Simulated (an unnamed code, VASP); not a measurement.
**Ir in VASP and in the unnamed code**

```
Ir
1.0
     2.75138    0.00000    0.00000
    -1.37569    2.38276    0.00000
     0.00000    0.00000    4.28380
Ir
2
Direct
  0.66667 0.33333 0.75000
  0.33333 0.66667 0.25000
```

Change from the starting cell: strain +0.000 along x and y, -0.040 along z, atoms carried along.

Alike in both runs: task single point; functional PBEsol; k mesh 18 × 18 × 12; occupations gaussian, width 0.15 eV; no spin polarisation.

|  | VASP | unnamed code |
| --- | --- | --- |
| version | VASP 6.6.1 | unnamed code |
| potentials or method | VASP PAW PBE potentials, release 64 (Ir) | scalar-relativistic, plane waves, PAW |
| plane-wave cutoff (eV) | 520 | 420 |
| valence electrons in the cell | 18 | 34 |

```tsv
	VASP	unnamed code	unnamed code less VASP
gap on the k mesh at the Fermi level (eV)	none	none	-
pressure (GPa)	4.0	3.0	-0.99
traceless stress, the component that is largest in VASP (GPa)	11.07	11.00	-0.067
```

VASP's potentials were made for PBE, not for PBEsol. A gap of «none» marks a metal or a gap that the smearing closes. VASP's potentials hold 18 valence electrons a cell and the unnamed code's 34, so a difference there can come from the potentials and not from the codes.

Neither program's run includes spin-orbit coupling.

Time and hardware:

- unnamed code: 8.6 s of wall time on 1 thread of an Arm Neoverse V1, started by `dft run input.yaml --threads 1 --pin off --max-ram 2560MiB --backend cpu --events-out ev --progress --plain --runs-dir out`.

Each time is that of a single run on a host shared with other jobs, which can slow it. A run may also have computed things that aren't shown. The unnamed code was a development build.
